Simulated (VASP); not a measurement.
# Ba16O15 (a cell with a defect) in VASP: relaxation of the atoms with PBE

Aim: the relaxation of the atoms of Ba16O15 (a cell with a defect) with PBE.

Everything below comes from runs of VASP 6.6.1. Logs are shortened: lines on timing, memory, paths and dates and some standing lists are left out, and cuts for length are marked.

## Step 1: The cell of the first run

The cell holds a defect, 31 atoms: a = 9.654 Å, b = 9.654 Å, c = 9.654 Å, α = 109.47°, β = 109.47°, γ = 109.47°.

## Step 2: Relaxation of the atoms, PBE (atoms taken out)

INCAR reads:

```
SYSTEM = Ba16O15
PREC = Accurate
ENCUT = 520
EDIFF = 1E-7
ISMEAR = 0
SIGMA = 0.01
LREAL = Auto
LASPH = .True.
NELM = 120
ALGO = Normal
ISIF = 2
LWAVE = .False.
LCHARG = .False.
GGA = PE
IBRION = 2
NSW = 65
EDIFFG = -0.025
GGA_COMPAT = .False.
NELMIN = 4
KPAR = 2
NCORE = 2
```

KPOINTS reads:

```
Automatic mesh
0
Gamma
  2 2 2
  0.5 0.5 0.5
```

POSCAR reads:

```
Ba16O15
1.0
   -5.5739975587      5.5739975587      5.5739975587
    5.5739975587     -5.5739975587      5.5739975587
    5.5739975587      5.5739975587     -5.5739975587
Ba O
16 15
Direct
    0.5000000000      0.0000000000      0.5000000000
    0.5000000000      0.2500000000      0.2500000000
    0.5000000000      0.5000000000      0.0000000000
    0.7500000000      0.7500000000      0.5000000000
    0.5000000000      0.7500000000      0.7500000000
    0.7500000000      0.0000000000      0.2500000000
    0.7500000000      0.2500000000      0.0000000000
    0.0000000000      0.5000000000      0.5000000000
    0.7500000000      0.5000000000      0.7500000000
    0.0000000000      0.7500000000      0.2500000000
    0.0000000000      0.0000000000      0.0000000000
    0.2500000000      0.2500000000      0.5000000000
    0.0000000000      0.2500000000      0.7500000000
    0.2500000000      0.5000000000      0.2500000000
    0.2500000000      0.7500000000      0.0000000000
    0.2500000000      0.0000000000      0.7500000000
    0.5000000000      0.0000000000      0.0000000000
    0.5000000000      0.2500000000      0.7500000000
    0.7500000000      0.5000000000      0.2500000000
    0.5000000000      0.5000000000      0.5000000000
    0.7500000000      0.7500000000      0.0000000000
    0.7500000000      0.0000000000      0.7500000000
    0.0000000000      0.2500000000      0.2500000000
    0.7500000000      0.2500000000      0.5000000000
    0.0000000000      0.5000000000      0.0000000000
    0.0000000000      0.7500000000      0.7500000000
    0.2500000000      0.0000000000      0.2500000000
    0.0000000000      0.0000000000      0.5000000000
    0.2500000000      0.2500000000      0.0000000000
    0.2500000000      0.5000000000      0.7500000000
    0.2500000000      0.7500000000      0.5000000000
```

Potentials or basis: VASP PAW PBE potentials, release 64 (Ba_sv, O).

The run is started by

```sh
> cat potpaw_PBE.64/Ba_sv/POTCAR potpaw_PBE.64/O/POTCAR > POTCAR
> mpirun -np 4 vasp_std > vasp.out
```

OUTCAR:

```text
SYSTEM = Ba16O15
   PREC = Accurate
   ENCUT = 520
   EDIFF = 1E-7
   ISMEAR = 0
   LREAL = Auto
   LASPH = .True.
   NELM = 120
   ISIF = 2
   GGA = PE
   IBRION = 2
   NSW = 65
   EDIFFG = -0.025
   NELMIN = 4

 ion  position               nearest neighbor table
   1  0.500  0.000  0.500-  18 2.79  22 2.79  24 2.79  27 2.79  31 2.79   9 3.94  12 3.94  13 3.94
                            16 3.94   2 3.94   4 3.94   5 3.94   6 3.94   7 3.94  15 3.94  14 3.94
   2  0.500  0.250  0.250-  17 2.79  19 2.79  20 2.79  24 2.79  27 2.79  29 2.79   9 3.94  12 3.94
                            14 3.94   1 3.94   3 3.94   4 3.94   6 3.94   7 3.94   8 3.94  16 3.94
   3  0.500  0.500  0.000-  18 2.79  19 2.79  21 2.79  29 2.79  30 2.79   9 3.94  10 3.94  14 3.94
                            15 3.94   2 3.94   4 3.94   5 3.94   6 3.94   7 3.94  12 3.94  16 3.94
   4  0.750  0.750  0.500-  19 2.79  20 2.79  22 2.79  26 2.79  28 2.79  10 3.94  11 3.94  13 3.94
                            16 3.94   1 3.94   5 3.94   6 3.94   8 3.94   9 3.94   3 3.94   2 3.94
   5  0.500  0.750  0.750-  17 2.79  20 2.79  21 2.79  22 2.79  30 2.79  31 2.79  11 3.94  15 3.94
                            16 3.94   1 3.94   3 3.94   4 3.94   6 3.94   7 3.94   9 3.94  14 3.94
   6  0.750  0.000  0.250-  17 2.79  21 2.79  23 2.79  24 2.79  28 2.79  10 3.94  11 3.94  12 3.94
                            13 3.94   1 3.94   2 3.94   4 3.94   7 3.94   8 3.94   5 3.94   3 3.94
   7  0.750  0.250  0.000-  17 2.79  18 2.79  19 2.79  22 2.79  23 2.79  25 2.79  11 3.94  13 3.94
                            14 3.94   2 3.94   3 3.94   6 3.94   8 3.94   9 3.94  10 3.94   1 3.94
   8  0.000  0.500  0.500-  19 2.79  23 2.79  24 2.79  26 2.79  30 2.79  31 2.79  14 3.94  15 3.94
                            16 3.94   4 3.94   5 3.94   9 3.94  10 3.94  12 3.94  13 3.94   7 3.94
   9  0.750  0.500  0.750-  18 2.79  20 2.79  21 2.79  24 2.79  25 2.79  26 2.79  11 3.94  13 3.94
[... 16 lines left out ...]
  18  0.500  0.250  0.750-   1 2.79   3 2.79   7 2.79   9 2.79  12 2.79  16 2.79
  19  0.750  0.500  0.250-   2 2.79   3 2.79   4 2.79   7 2.79   8 2.79  10 2.79
  20  0.500  0.500  0.500-   2 2.79   4 2.79   5 2.79   9 2.79  12 2.79  14 2.79
  21  0.750  0.750  0.000-   3 2.79   5 2.79   6 2.79   9 2.79  10 2.79  11 2.79
  22  0.750  0.000  0.750-   1 2.79   4 2.79   5 2.79   7 2.79  11 2.79  13 2.79
  23  0.000  0.250  0.250-   6 2.79   7 2.79   8 2.79  11 2.79  12 2.79  14 2.79
  24  0.750  0.250  0.500-   1 2.79   2 2.79   6 2.79   8 2.79   9 2.79  13 2.79
  25  0.000  0.500  0.000-   7 2.79   9 2.79  10 2.79  13 2.79  14 2.79  15 2.79
  26  0.000  0.750  0.750-   4 2.79   8 2.79   9 2.79  11 2.79  15 2.79  16 2.79
  27  0.250  0.000  0.250-   1 2.79   2 2.79  10 2.79  11 2.79  12 2.79  15 2.79
  28  0.000  0.000  0.500-   4 2.79   6 2.79  10 2.79  12 2.79  13 2.79  16 2.79
  29  0.250  0.250  0.000-   2 2.79   3 2.79  11 2.79  13 2.79  14 2.79  16 2.79
  30  0.250  0.500  0.750-   3 2.79   5 2.79   8 2.79  12 2.79  13 2.79  15 2.79
  31  0.250  0.750  0.500-   1 2.79   5 2.79   8 2.79  10 2.79  14 2.79  16 2.79

  LATTYP: Found a body centered cubic cell.
 ALAT       =    11.1479951174

  Lattice vectors:

 A1 = (  -5.5739975587,   5.5739975587,   5.5739975587)
 A2 = (   5.5739975587,  -5.5739975587,   5.5739975587)
 A3 = (   5.5739975587,   5.5739975587,  -5.5739975587)

Analysis of symmetry for initial positions (statically):
=====================================================================
 Subroutine PRICEL returns:
 Original cell was already a primitive cell.

 Routine SETGRP: Setting up the symmetry group for a
 body centered cubic supercell.

 Subroutine GETGRP returns: Found 48 space group operations
 (whereof  8 operations were pure point group operations)
 out of a pool of 48 trial point group operations.

The static configuration has the point symmetry D_2d.
 The point group associated with its full space group is O_h .

Analysis of symmetry for dynamics (positions and initial velocities):
=====================================================================
 Subroutine PRICEL returns:
 Original cell was already a primitive cell.

 Routine SETGRP: Setting up the symmetry group for a
 body centered cubic supercell.

 Subroutine GETGRP returns: Found 48 space group operations
 (whereof  8 operations were pure point group operations)
 out of a pool of 48 trial point group operations.

The dynamic configuration has the point symmetry D_2d.
 The point group associated with its full space group is O_h .

 Subroutine INISYM returns: Found 48 space group operations
 (whereof  8 operations are pure point group operations),
 and found     1 'primitive' translations

----------------------------------------------------------------------------------------

                                     Primitive cell

  volume of cell :     692.7241

  direct lattice vectors                    reciprocal lattice vectors
[... 95 lines left out ...]
 Subroutine IBZKPT returns following result:
 ===========================================

 Found      2 irreducible k-points:

 Following reciprocal coordinates:
            Coordinates               Weight
  0.250000  0.250000  0.250000      2.000000
 -0.250000  0.250000  0.250000      6.000000
   k-points           NKPTS =      2   k-points in BZ     NKDIM =      2   number of bands    NBANDS=    150
   number of dos      NEDOS =    301   number of ions     NIONS =     31
   total plane-waves  NPLWV = 373248
   dimension x,y,z NGX =    72 NGY =   72 NGZ =   72
   dimension x,y,z NGXF=   144 NGYF=  144 NGZF=  144
   ions per type =              16  15
   NGX,Y,Z   is equivalent  to a cutoff of  12.40, 12.40, 12.40 a.u.
   NGXF,Y,Z  is equivalent  to a cutoff of  24.80, 24.80, 24.80 a.u.
 SYSTEM =  Ba16O15
   PREC   = accura    normal or accurate (medium, high low for compatibility)
   ISTART =      0    job   : 0-new  1-cont  2-samecut
   ICHARG =      2    charge: 1-file 2-atom 10-const
   ISPIN  =      1    spin polarized calculation?
   LNONCOLLINEAR =      F non collinear calculations
   LSORBIT =      F    spin-orbit coupling
   LASPH  =      T    aspherical Exc in radial PAW
   ENCUT  =  520.0 eV  38.22 Ry    6.18 a.u.  17.95 17.95 17.95*2*pi/ulx,y,z
   NELM   =    120;   NELMIN=  4; NELMDL= -5     # of ELM steps
   EDIFF  = 0.1E-06   stopping-criterion for ELM
   LREAL  =      T    real-space projection
   EDIFFG = -.3E-01   stopping-criterion for IOM
   NSW    =     65    number of steps for IOM
   IBRION =      2    ionic relax: 0-MD 1-quasi-New 2-CG
   NFREE  =      1    steps in history (QN), initial steepest desc. (CG)
   ISIF   =      2    stress and relaxation
   ISYM   =      2    0-nonsym 1-usesym 2-fastsym
   POTIM  = 0.5000    time-step for ionic-motion
   TEBEG  =    0.0;   TEEND  =   0.0 temperature during run
   PSTRESS=    0.0 pullay stress
   NELECT =     250.0000    total number of electrons
   NUPDOWN=      -1.0000    fix difference up-down
   EMIN   =  10.00;   EMAX   =-10.00  energy-range for DOS
   EFERMI =   0.00;   METHOD = LEGACY
   ISMEAR =     0;   SIGMA  =   0.01  broadening in eV -4-tet -1-fermi 0-gaus
   EFERMI_NEDOS =   21; number of points for ismear=-14 and -15
   IALGO  =     38    algorithm
   IMIX   =      4    mixing-type and parameters
     AMIX     =   0.40;   BMIX     =  1.00
     AMIX_MAG =   1.60;   BMIX_MAG =  1.00
  volume/ion in A,a.u.               =      22.35       150.80
  Fermi-wavevector in a.u.,A,eV,Ry     =   1.165560  2.202590 18.483932  1.358531
  Thomas-Fermi vector in A             =   2.302084
   LORBIT       =      0    0 simple, 1 ext, 2 COOP (PROOUT), +10 PAW based schemes
   GGA     = PE    functional components
   LHFCALC =     F    Hartree Fock is set to
   AEXX    =    0.0000 exact exchange contribution
   IVDW    =     0    specifies the selected vdW correction
   LEPSILON=     F    determine dielectric tensor
   LRPA    =     F    only Hartree local field effects (RPA)
 conjugate gradient relaxation of ions
 non-spin polarized calculation
 Gauss-broadening in eV      SIGMA  =   0.01
  energy-cutoff  :      520.00
  volume of cell :      692.72
 maximum number of plane-waves:     18720
   NGX = 35   NGY = 35   NGZ = 35

--------------------------------------- Ionic step        1  -------------------------------------------

 number of electron     250.0000059 magnetization

 Free energy of the ion-electron system (eV)
  ---------------------------------------------------
  ext. energy  EPLUGINS =         0.00000000
  ---------------------------------------------------
  free energy    TOTEN  =      -177.90485672 eV

  energy without entropy =     -177.90100016  energy(sigma->0) =     -177.90292844

------------------------ aborting loop because EDIFF is reached ----------------------------------------

  FORCE on cell =-STRESS in cart. coord.  units (eV):
  Direction    XX          YY          ZZ          XY          YZ          ZX
  --------------------------------------------------------------------------------------
  -------------------------------------------------------------------------------------
  Total        7.5570298      7.5570298      7.5570298      0.0000000      0.0000000     -0.0000000
  in kB       17.4783892     17.4783892     17.4783892      0.0000000      0.0000000     -0.0000000
  external PRESSURE =      17.4783892 kB  Pullay stress =       0.0000000 kB
[... 312 lines left out ...]
--------------------------------------- Ionic step        6  -------------------------------------------

 number of electron     250.0000060 magnetization

 Free energy of the ion-electron system (eV)
  ---------------------------------------------------
  ext. energy  EPLUGINS =         0.00000000
  ---------------------------------------------------
  free energy    TOTEN  =      -178.08665046 eV

  energy without entropy =     -178.08188312  energy(sigma->0) =     -178.08426679

 E-fermi :   3.9427     XC(G=0):  -9.4897

 val. band max:        3.9297134252   @ k =  -0.2500   0.2500   0.2500
 cond. band min:       3.9451539449   @ k =  -0.2500   0.2500   0.2500
 fundamental gap:      0.0154405197
 Fermi energy:         3.9427344334

 k-point     1 :       0.2500    0.2500    0.2500
  band No.  band energies     occupation
      1     -24.1457      2.00000
      2     -24.1457      2.00000
      3     -24.1457      2.00000
      4     -24.1398      2.00000
      5     -24.0471      2.00000
      6     -24.0471      2.00000
[... 129 lines left out ...]
    136       5.4057      0.00000
    137       5.4057      0.00000

 k-point     2 :      -0.2500    0.2500    0.2500
  band No.  band energies     occupation
      1     -24.2082      2.00000
      2     -24.1101      2.00000
      3     -24.1091      2.00000
      4     -24.0811      2.00000
      5     -24.0811      2.00000
      6     -24.0596      2.00000
[... 129 lines left out ...]
    136       5.9099      0.00000
    137       6.0953      0.00000
 [bands above 137 left out]

------------------------ aborting loop because EDIFF is reached ----------------------------------------

  FORCE on cell =-STRESS in cart. coord.  units (eV):
  Direction    XX          YY          ZZ          XY          YZ          ZX
  --------------------------------------------------------------------------------------
  -------------------------------------------------------------------------------------
  Total        8.8733011      8.8733011      8.8733011      0.0000000      0.0000000      0.0000000
  in kB       20.5227469     20.5227469     20.5227469      0.0000000      0.0000000      0.0000000
  external PRESSURE =      20.5227469 kB  Pullay stress =       0.0000000 kB
[... 46 lines left out ...]
  FREE ENERGIE OF THE ION-ELECTRON SYSTEM (eV)
  ---------------------------------------------------
  free  energy   TOTEN  =      -178.0866504648 eV

  energy  without entropy=     -178.0818831174  energy(sigma->0) =     -178.08426679

 reached required accuracy - stopping structural energy minimisation
```

It took 9.9 min on 4 MPI ranks of AMD EPYC 9755, shared host; peak memory 0.54 GiB.

Results:

| Item | Value |
| --- | --- |
| Free energy | -178.0867 eV |
| Energy gained by relaxing | 5.9 meV/atom |
| Ionic steps | 6 |
| Pressure after relaxing | 2.1 GPa |
| Largest force after relaxing | 0.015 eV/Å |
| Band gap on the k mesh | zero (bands 125 and 126 overlap by 0.41 eV) |

Forces on the atoms (eV/Å):
```
Ba  -0.003  0.000  0.000
Ba   0.000  0.000  0.000
Ba   0.003  0.000  0.000
Ba   0.000 -0.003  0.000
Ba   0.000  0.000  0.000
Ba   0.000  0.000 -0.003
Ba   0.000  0.000  0.000
Ba   0.000  0.000  0.000
Ba   0.000  0.000  0.000
Ba   0.000  0.000  0.000
Ba   0.000  0.000  0.000
Ba   0.000  0.000  0.000
Ba   0.000  0.000  0.000
Ba   0.000  0.000  0.003
Ba   0.000  0.003  0.000
Ba   0.000  0.000  0.000
O    0.000 -0.011  0.011
O    0.000  0.000  0.000
O   -0.011  0.011  0.000
O    0.000  0.011 -0.011
O   -0.011  0.000  0.011
O    0.011  0.011  0.000
O    0.000  0.000  0.000
O    0.011  0.000  0.011
O    0.000 -0.011 -0.011
O    0.000  0.000  0.000
O    0.011 -0.011  0.000
O    0.000  0.011  0.011
O   -0.011  0.000 -0.011
O   -0.011 -0.011  0.000
O    0.011  0.000 -0.011
```

The path:
```tsv
step	energy change (eV)	largest force (eV/Å)	pressure (GPa)
1	0.0000	0.6728	1.75
2	-0.1134	0.4122	1.88
3	-0.1741	0.0694	2.00
4	-0.1742	0.0731	2.01
5	-0.1781	0.0525	2.02
6	-0.1818	0.0152	2.05
```

Final structure:
```xyz
31
Lattice="-5.5740 5.5740 5.5740 5.5740 -5.5740 5.5740 5.5740 5.5740 -5.5740" Properties=species:S:1:pos:R:3 pbc="T T T"
Ba    0.0901    5.5740    0.0000
Ba    0.0000    2.7870    2.7870
Ba    5.4839    5.5740    0.0000
Ba    2.7870    2.8771    5.5740
Ba    5.5740    2.7870    2.7870
Ba   -2.7870    5.5740    2.8771
Ba    2.7870    8.3610    0.0000
Ba    5.5740    0.0000    0.0000
Ba    2.7870    5.5740    2.7870
Ba    5.5740   -2.7870    2.7870
Ba    5.5740    5.5740   -5.5740
Ba    2.7870    2.7870    0.0000
Ba    5.5740    2.7870   -2.7870
Ba    2.7870    0.0000    2.6969
Ba    8.3610    2.6969    0.0000
Ba    2.7870    5.5740   -2.7870
O     2.7870   -2.7841    8.3581
O     2.7870    5.5740    0.0000
O     0.0029    2.7841    5.5740
O     2.7870    2.7841    2.7898
O     0.0029    0.0000    8.3581
O     5.5711    2.7841    5.5740
O     2.7870    0.0000    0.0000
O    -0.0029    5.5740    2.7841
O     2.7870   -2.7841    2.7899
O     8.3610    0.0000    0.0000
O     5.5711   -2.7841    5.5740
O     2.7870    2.7841    8.3581
O     0.0029    0.0000    2.7899
O     5.5768    2.7898    0.0000
O     5.5711    0.0000    2.7899
```

Caveat: the k points lie up to 0.40 Å⁻¹ apart; the cell differs from its parent crystal (atoms taken out); spin-orbit coupling is left out, which moves the levels of the heavy elements.
